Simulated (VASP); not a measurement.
# BN (F-43m) in VASP: single point with LDA

Aim: the single point of BN with LDA.

Everything below comes from runs of VASP 6.6.1. Logs are shortened: lines on timing, memory, paths and dates and some standing lists are left out, and cuts for length are marked.

## 1. The cell of the first run

Symmetry: F-43m, No. 216, cubic system. The conventional cell has a = 3.580 Å, b = 3.580 Å, c = 3.580 Å, α = 90.00°, β = 90.00°, γ = 90.00°. B (site symmetry -43m) has 4 N at 1.55 Å within 2.1 Å. Within 2.1 Å of N (site symmetry -43m) lie 4 B at 1.55 Å.

## 2. Single point, LDA

The input, INCAR:

```
ALGO     = Normal         # electronic algorithm
EDIFF    = 1E-6           # SCF threshold, eV
ENCUT    = 1330           # plane-wave cutoff, eV
GGA      = CA             # functional
GGA_COMPAT= F            
ISIF     = 2              # what is computed and relaxed
ISMEAR   = 0              # smearing method
LASPH    = T              # aspherical terms in the spheres
LCHARG   = F              # write CHGCAR
LREAL    = F              # projectors in reciprocal space
LWAVE    = F              # write WAVECAR
NBANDS   = 11             # bands
NELM     = 120            # most SCF steps
PREC     = Accurate       # precision mode
SIGMA    = 0.1            # smearing width, eV
```

The input, KPOINTS:

```
k-points
0
Gamma
  10 10 10
```

The input, POSCAR:

```
BN
1.0
    0.0000000000      1.7899407191      1.7899407191
    1.7899407191      0.0000000000      1.7899407191
    1.7899407191      1.7899407191      0.0000000000
B N
1 1
Direct
    0.0000000000      0.0000000000      0.0000000000
    0.2500000000      0.2500000000      0.2500000000
```

Potentials or basis: VASP PAW LDA potentials, release 64 (B_h, N_h).

On the command line:

```
$ cat potpaw_LDA.64/B_h/POTCAR potpaw_LDA.64/N_h/POTCAR > POTCAR
$ mpirun -np 1 vasp_std > vasp.out
```

OUTCAR:

```text
EDIFF = 1E-6
   ENCUT = 1330
   GGA = CA
   ISIF = 2
   ISMEAR = 0
   LASPH = T
   LREAL = F
   NELM = 120
   PREC = Accurate

 ion  position               nearest neighbor table
   1  0.000  0.000  0.000-
   2  0.250  0.250  0.250-

  LATTYP: Found a face centered cubic cell.
 ALAT       =     3.5798814382

  Lattice vectors:

 A1 = (   0.0000000000,   1.7899407191,   1.7899407191)
 A2 = (   1.7899407191,   0.0000000000,   1.7899407191)
 A3 = (   1.7899407191,   1.7899407191,   0.0000000000)

Analysis of symmetry for initial positions (statically):
=====================================================================
 Subroutine PRICEL returns:
 Original cell was already a primitive cell.

 Routine SETGRP: Setting up the symmetry group for a
 face centered cubic supercell.

 Subroutine GETGRP returns: Found 24 space group operations
 (whereof 24 operations were pure point group operations)
 out of a pool of 48 trial point group operations.

The static configuration has the point symmetry T_d .

Analysis of symmetry for dynamics (positions and initial velocities):
=====================================================================
 Subroutine PRICEL returns:
 Original cell was already a primitive cell.

 Routine SETGRP: Setting up the symmetry group for a
 face centered cubic supercell.

 Subroutine GETGRP returns: Found 24 space group operations
 (whereof 24 operations were pure point group operations)
 out of a pool of 48 trial point group operations.

The dynamic configuration has the point symmetry T_d .

 Subroutine INISYM returns: Found 24 space group operations
 (whereof 24 operations are pure point group operations),
 and found     1 'primitive' translations

----------------------------------------------------------------------------------------

                                     Primitive cell

  volume of cell :      11.4695

  direct lattice vectors                    reciprocal lattice vectors
     0.000000000  1.789940719  1.789940719    -0.279338860  0.279338860  0.279338860
     1.789940719  0.000000000  1.789940719     0.279338860 -0.279338860  0.279338860
     1.789940719  1.789940719  0.000000000     0.279338860  0.279338860 -0.279338860

  length of vectors
     2.531358441  2.531358441  2.531358441     0.483829098  0.483829098  0.483829098

  position of ions in fractional coordinates (direct lattice)
     0.000000000  0.000000000  0.000000000
     0.250000000  0.250000000  0.250000000

  ion indices of the primitive-cell ions
   primitive index   ion index
                 1           1
                 2           2

----------------------------------------------------------------------------------------

 KPOINTS: k-points

Automatic generation of k-mesh.
 Grid dimensions read from file:
 generate k-points for:   10   10   10

 Generating k-lattice:

  Cartesian coordinates                     Fractional coordinates (reciprocal lattice)
    -0.027933886  0.027933886  0.027933886     0.100000000  0.000000000  0.000000000
     0.027933886 -0.027933886  0.027933886     0.000000000  0.100000000  0.000000000
     0.027933886  0.027933886 -0.027933886     0.000000000  0.000000000  0.100000000

  Length of vectors
     0.048382910  0.048382910  0.048382910

  Shift w.r.t. Gamma in fractional coordinates (k-lattice)
     0.000000000  0.000000000  0.000000000

 Subroutine IBZKPT returns following result:
 ===========================================

 Found     47 irreducible k-points:

 Following reciprocal coordinates:
            Coordinates               Weight
  0.000000  0.000000  0.000000      1.000000
  0.100000  0.000000  0.000000      8.000000
  0.200000  0.000000  0.000000      8.000000
  0.300000  0.000000  0.000000      8.000000
  0.400000  0.000000  0.000000      8.000000
  0.500000  0.000000  0.000000      4.000000
[... 16 lines left out ...]
  0.300000  0.300000  0.000000      6.000000
  0.400000  0.300000  0.000000     24.000000
 [... further k-points ...]
   k-points           NKPTS =     47   k-points in BZ     NKDIM =     47   number of bands    NBANDS=     11
   number of dos      NEDOS =    301   number of ions     NIONS =      2
   total plane-waves  NPLWV =  27000
   dimension x,y,z NGX =    30 NGY =   30 NGZ =   30
   dimension x,y,z NGXF=    60 NGYF=   60 NGZF=   60
   ions per type =               1   1
   NGX,Y,Z   is equivalent  to a cutoff of  19.70, 19.70, 19.70 a.u.
   NGXF,Y,Z  is equivalent  to a cutoff of  39.40, 39.40, 39.40 a.u.
 SYSTEM =  unknown system
   PREC   = accura    normal or accurate (medium, high low for compatibility)
   ISTART =      0    job   : 0-new  1-cont  2-samecut
   ICHARG =      2    charge: 1-file 2-atom 10-const
   ISPIN  =      1    spin polarized calculation?
   LNONCOLLINEAR =      F non collinear calculations
   LSORBIT =      F    spin-orbit coupling
   LASPH  =      T    aspherical Exc in radial PAW
   ENCUT  = 1330.0 eV  97.75 Ry    9.89 a.u.   7.53  7.53  7.53*2*pi/ulx,y,z
   NELM   =    120;   NELMIN=  2; NELMDL= -5     # of ELM steps
   EDIFF  = 0.1E-05   stopping-criterion for ELM
   LREAL  =      F    real-space projection
   EDIFFG = 0.1E-04   stopping-criterion for IOM
   NSW    =      0    number of steps for IOM
   IBRION =     -1    ionic relax: 0-MD 1-quasi-New 2-CG
   NFREE  =      0    steps in history (QN), initial steepest desc. (CG)
   ISIF   =      2    stress and relaxation
   ISYM   =      2    0-nonsym 1-usesym 2-fastsym
   POTIM  = 0.5000    time-step for ionic-motion
   TEBEG  =    0.0;   TEEND  =   0.0 temperature during run
   PSTRESS=    0.0 pullay stress
   NELECT =       8.0000    total number of electrons
   NUPDOWN=      -1.0000    fix difference up-down
   EMIN   =  10.00;   EMAX   =-10.00  energy-range for DOS
   EFERMI =   0.00;   METHOD = LEGACY
   ISMEAR =     0;   SIGMA  =   0.10  broadening in eV -4-tet -1-fermi 0-gaus
   EFERMI_NEDOS =   21; number of points for ismear=-14 and -15
   IALGO  =     38    algorithm
   IMIX   =      4    mixing-type and parameters
     AMIX     =   0.40;   BMIX     =  1.00
     AMIX_MAG =   1.60;   BMIX_MAG =  1.00
  volume/ion in A,a.u.               =       5.73        38.70
  Fermi-wavevector in a.u.,A,eV,Ry     =   1.451854  2.743606 28.679436  2.107879
  Thomas-Fermi vector in A             =   2.569303
   LORBIT       =      0    0 simple, 1 ext, 2 COOP (PROOUT), +10 PAW based schemes
   GGA     = CA    functional components
   LHFCALC =     F    Hartree Fock is set to
   AEXX    =    0.0000 exact exchange contribution
   IVDW    =     0    specifies the selected vdW correction
   LEPSILON=     F    determine dielectric tensor
   LRPA    =     F    only Hartree local field effects (RPA)
 non-spin polarized calculation
 Gauss-broadening in eV      SIGMA  =   0.10
  energy-cutoff  :     1330.00
  volume of cell :       11.47
 maximum number of plane-waves:      1295
   NGX = 15   NGY = 15   NGZ = 15

 number of electron       8.0000000 magnetization

 Free energy of the ion-electron system (eV)
  ---------------------------------------------------
  ext. energy  EPLUGINS =         0.00000000
  ---------------------------------------------------
  free energy    TOTEN  =       -19.42112027 eV

  energy without entropy =      -19.42112027  energy(sigma->0) =      -19.42112027

 E-fermi :   9.6604     XC(G=0): -13.4110

 val. band max:        9.2633616407   @ k =   0.0000   0.0000   0.0000
 cond. band min:      13.6456806700   @ k =   0.5000   0.5000   0.0000
 fundamental gap:      4.3823190293
 Fermi energy:         9.6604339464

 k-point     1 :       0.0000    0.0000    0.0000
  band No.  band energies     occupation
      1     -11.1422      2.00000
      2       9.2634      2.00000
      3       9.2634      2.00000
      4       9.2634      2.00000
      5      18.0889      0.00000
      6      18.0889      0.00000
      7      18.0889      0.00000
      8      20.1814      0.00000
      9      34.3143      0.00000
     10      37.3996      0.00000
     11      37.3996      0.00000

 k-point     2 :       0.1000    0.0000    0.0000
  band No.  band energies     occupation
      1     -10.8927      2.00000
      2       7.9774      2.00000
      3       8.9988      2.00000
      4       8.9988      2.00000
      5      18.4457      0.00000
      6      18.4857      0.00000
      7      18.4857      0.00000
      8      20.9032      0.00000
      9      33.8602      0.00000
     10      34.6176      0.00000
     11      34.6176      0.00000

 k-point     3 :       0.2000    0.0000    0.0000
  band No.  band energies     occupation
      1     -10.1563      2.00000
      2       5.2168      2.00000
      3       8.4071      2.00000
      4       8.4071      2.00000
      5      18.9617      0.00000
      6      19.3013      0.00000
      7      19.3013      0.00000
      8      22.4336      0.00000
      9      33.0239      0.00000
     10      33.1085      0.00000
     11      33.1085      0.00000

 k-point     4 :       0.3000    0.0000    0.0000
  band No.  band energies     occupation
      1      -8.9858      2.00000
      2       2.1932      2.00000
      3       7.8111      2.00000
      4       7.8111      2.00000
      5      19.4217      0.00000
      6      19.8710      0.00000
      7      19.8710      0.00000
      8      23.6854      0.00000
      9      32.5772      0.00000
     10      33.3741      0.00000
     11      33.3741      0.00000

 k-point     5 :       0.4000    0.0000    0.0000
  band No.  band energies     occupation
      1      -7.5697      2.00000
      2      -0.4465      2.00000
      3       7.4021      2.00000
      4       7.4021      2.00000
      5      19.7469      0.00000
      6      20.0055      0.00000
      7      20.0055      0.00000
      8      24.3652      0.00000
      9      32.6319      0.00000
     10      35.0838      0.00000
     11      35.0838      0.00000
[... 211 lines left out ...]
 k-point    21 :      -0.3000    0.2000    0.0000
  band No.  band energies     occupation
      1      -7.2956      2.00000
      2       0.9440      2.00000
      3       4.1699      2.00000
      4       7.1117      2.00000
      5      19.0927      0.00000
      6      21.3482      0.00000
      7      21.9772      0.00000
      8      24.3842      0.00000
      9      30.9082      0.00000
     10      31.8186      0.00000
     11      36.3452      0.00000

 k-point    22 :      -0.2000    0.2000    0.0000
  band No.  band energies     occupation
      1      -8.5991      2.00000
      2       3.0112      2.00000
      3       4.8723      2.00000
      4       7.9225      2.00000
      5      19.9383      0.00000
      6      20.2934      0.00000
      7      20.9141      0.00000
      8      23.3366      0.00000
      9      30.6654      0.00000
     10      31.6207      0.00000
     11      36.4312      0.00000

 k-point    23 :       0.3000    0.3000    0.0000
  band No.  band energies     occupation
      1      -8.2847      2.00000
      2       4.0531      2.00000
      3       5.4672      2.00000
      4       5.4672      2.00000
      5      15.3941      0.00000
      6      20.1685      0.00000
      7      24.1534      0.00000
      8      24.1534      0.00000
      9      28.2533      0.00000
     10      36.9856      0.00000
     11      41.5775      0.00000

 k-point    24 :       0.4000    0.3000    0.0000
  band No.  band energies     occupation
      1      -7.2345      2.00000
      2       2.4338      2.00000
      3       4.6079      2.00000
      4       5.0462      2.00000
      5      15.3413      0.00000
      6      19.9938      0.00000
      7      24.9711      0.00000
      8      25.0135      0.00000
      9      29.1765      0.00000
     10      36.6757      0.00000
     11      41.4013      0.00000

 [... further k-points ...]

------------------------ aborting loop because EDIFF is reached ----------------------------------------

  FORCE on cell =-STRESS in cart. coord.  units (eV):
  Direction    XX          YY          ZZ          XY          YZ          ZX
  --------------------------------------------------------------------------------------
  -------------------------------------------------------------------------------------
  Total        0.0664093      0.0664093      0.0664093      0.0000000     -0.0000000     -0.0000000
  in kB        9.2766978      9.2766978      9.2766978      0.0000000     -0.0000000     -0.0000000
  external PRESSURE =       9.2766978 kB  Pullay stress =       0.0000000 kB

 VOLUME and BASIS-vectors are now :
 -----------------------------------------------------------------------------
  energy-cutoff  :     1330.00
  volume of cell :       11.47
      direct lattice vectors                 reciprocal lattice vectors
     0.000000000  1.789940719  1.789940719    -0.279338860  0.279338860  0.279338860
     1.789940719  0.000000000  1.789940719     0.279338860 -0.279338860  0.279338860
     1.789940719  1.789940719  0.000000000     0.279338860  0.279338860 -0.279338860

 POSITION                                       TOTAL-FORCE (eV/Angst)
 -----------------------------------------------------------------------------------
      0.00000      0.00000      0.00000        -0.000000      0.000000      0.000000
      0.89497      0.89497      0.89497         0.000000     -0.000000      0.000000
 -----------------------------------------------------------------------------------
    total drift:                                0.000000      0.000000     -0.000000

  FREE ENERGIE OF THE ION-ELECTRON SYSTEM (eV)
  ---------------------------------------------------
  free  energy   TOTEN  =       -19.4211202737 eV

  energy  without entropy=      -19.4211202737  energy(sigma->0) =      -19.42112027
```

Wall time 14 s (1 thread of AMD EPYC 7R13 (Zen 3), shared host); peak memory 0.12 GiB.

Results:

* Free energy: -19.4211 eV
* Pressure: 0.9 GPa
* Band gap on the k mesh: 4.38 eV (least direct gap 8.83 eV)

A k mesh can miss the band edges.
